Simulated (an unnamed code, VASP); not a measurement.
Two plane-wave programs on CuI

The input POSCAR:

```
CuI
1.0
    4.1286200000      0.0000000000      0.0000000000
   -2.0643100000      3.5754898026      0.0000000000
    0.0000000000      0.0000000000      7.4781100000
Cu I
2 2
Direct
    0.6666666667      0.3333333333      0.5899500000
    0.3333333333      0.6666666667      0.4100500000
    0.3333333333      0.6666666667      0.7547500000
    0.6666666667      0.3333333333      0.2452500000
```

INCAR.step1

```
SYSTEM = CuI
PREC = Accurate ; ENCUT = 580
EDIFF = 1E-5 ; ISMEAR = 0
SIGMA = 0.01 ; LREAL = .False.
LASPH = .True. ; NELM = 120
ALGO = Normal ; ISIF = 2
LWAVE = .True. ; LCHARG = .False.
GGA = PE ; NBANDS = 26
GGA_COMPAT = .False. ; KPAR = 4
```

Contents of INCAR.step2:

```
SYSTEM = CuI
PREC = Accurate ; ENCUT = 580
EDIFF = 1E-6 ; ISMEAR = 0
SIGMA = 0.01 ; LREAL = .False.
LASPH = .True. ; NELM = 120
ALGO = Normal ; ISIF = 2
LWAVE = .False. ; LCHARG = .False.
METAGGA = R2SCAN ; LHFCALC = .True.
AEXX = 0.1 ; LMIXTAU = .True.
PRECFOCK = Normal ; ISTART = 1
NBANDS = 26 ; GGA_COMPAT = .False.
KPAR = 4
```

File KPOINTS:

```
Automatic mesh
0
Gamma
  6 6 2
  0 0 0
```

Input for the unnamed code:

```yaml
crystal:
  lattice:
    a: 4.12862
    b: 4.12862
    c: 7.47811
    alpha: 90.0
    beta: 90.0
    gamma: 120.0
  space_group: 164
  atoms:
    - { symbol: Cu, position: [0.6666666666666666, 0.3333333333333333, 0.58995] }
    - { symbol: I, position: [0.3333333333333333, 0.6666666666666666, 0.75475] }
kpoints:
  mp_grid:
    grid: [6, 6, 2]
hamiltonian:
  xc: r2scanh
scf:
  occupations:
    method: fixed
output:
  eigenvalues: true
```

Alike in both runs: task single point; functional r2SCANh; k mesh 6 × 6 × 2; no spin polarisation.

|  | VASP | unnamed code |
| --- | --- | --- |
| version | VASP 6.6.1 | unnamed code |
| potentials or method | VASP PAW PBE potentials, release 64 (Cu, I), cutoff 580 eV | plane waves, PAW |
| occupations | gaussian, width 0.01 eV | fixed |
| valence electrons in the cell | 36 | 72 |

|  | VASP | unnamed code | unnamed code less VASP |
| --- | --- | --- | --- |
| gap on the k mesh at the Fermi level (eV) | 2.86 | 2.88 | +0.018 |

VASP's potentials were made for PBE, not for r2SCANh. VASP's potentials hold 36 valence electrons a cell and the unnamed code's 72, so a difference there can come from the potentials and not from the codes.

The k mesh is coarse, so the values compare programs but aren't converged. Neither program's run includes spin-orbit coupling.

Run times:

|  | unnamed code | VASP |
| --- | --- | --- |
| wall time | 84 s | not given |
| run on | 1 thread | 4 cores (one MPI rank each) |
| processor | Arm Neoverse V2 | AMD EPYC 7R43 (Zen 3) |
| launch command | not recorded | `mpirun -np 4 vasp_std > vasp.out` |

Each time is that of a single run on a host shared with other jobs, which can slow it. A run may also have computed things that aren't shown. The unnamed code was a development build. These times show the scale of the cost.
